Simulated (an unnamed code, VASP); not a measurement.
Hf: VASP beside the unnamed code

The input INCAR:

```
SYSTEM = Hf
PREC = Accurate
ENCUT = 600
EDIFF = 1E-7
ISMEAR = -1
SIGMA = 0.1
LREAL = .False.
LASPH = .True.
NELM = 60
ALGO = Normal
ISIF = 3
LWAVE = .False.
LCHARG = .False.
GGA = PE
IBRION = 2
NSW = 80
EDIFFG = -0.01
```

File KPOINTS:

```
Automatic mesh
0
Gamma
  11 11 3
  0 0 0
```

Contents of POSCAR:

```
Hf
1.0
    3.1631972627      0.0000000000      0.0000000000
   -1.5815986313      2.7394091867      0.0000000000
    0.0000000000      0.0000000000     10.3310022599
Hf
4
Direct
    0.0000000000      0.0000000000      0.0000000000
    0.0000000000      0.0000000000      0.5000000000
    0.3333333333      0.6666666667      0.2500000000
    0.6666666667      0.3333333333      0.7500000000
```

Input for the unnamed code:

```yaml
crystal:
  lattice:
    - [3.1631972627, 0.0, 0.0]
    - [-1.5815986313, 2.7394091867, 0.0]
    - [0.0, 0.0, 10.3310022599]
  atoms:
    - { symbol: Hf, position: [0.0, 0.0, 0.0] }
    - { symbol: Hf, position: [0.0, 0.0, 0.5] }
    - { symbol: Hf, position: [0.3333333333, 0.6666666667, 0.25] }
    - { symbol: Hf, position: [0.6666666667, 0.3333333333, 0.75] }
hamiltonian:
  xc: pbe
  pseudopotentials:
    kind: paw
    paw:
      Hf: "pseudopotentials/Hf.paw"
basis:
  ecutwfc: 420
  fft_grid_basis: typed
kpoints:
  mp_grid: { grid: [11, 11, 3], shift: [0, 0, 0] }
magnetization:
  spin_polarized: false
scf:
  occupations: { method: fermi_dirac, width: 0.1 }
relax:
  max_steps: 60
  f_tol: 0.01
  cell: {}
```

Alike in both runs: task relaxation of cell and atoms; functional PBE; k mesh 11 × 11 × 3; occupations fermi-dirac, width 0.1 eV; no spin polarisation.

|  | VASP | unnamed code |
| --- | --- | --- |
| version | VASP 6.6.1 | unnamed code |
| potentials or method | VASP PAW PBE potentials, release 64 (Hf_pv) | plane waves (420 eV) with PAW, scalar-relativistic |
| plane-wave cutoff (eV) | 600 | 420 |
| valence electrons in the cell | 40 | 104 |

|  | VASP | unnamed code | unnamed code less VASP |
| --- | --- | --- | --- |
| relaxed volume (Å³/atom) | 22.59 | 22.68 | +0.091 |
| relaxed length of the cell vector where the two differ most in proportion (Å) | 10.215 | 10.234 | +0.0185 |

VASP's potentials hold 40 valence electrons a cell and the unnamed code's 104, so a difference there can come from the potentials and not from the codes.

Spin-orbit coupling is off throughout.
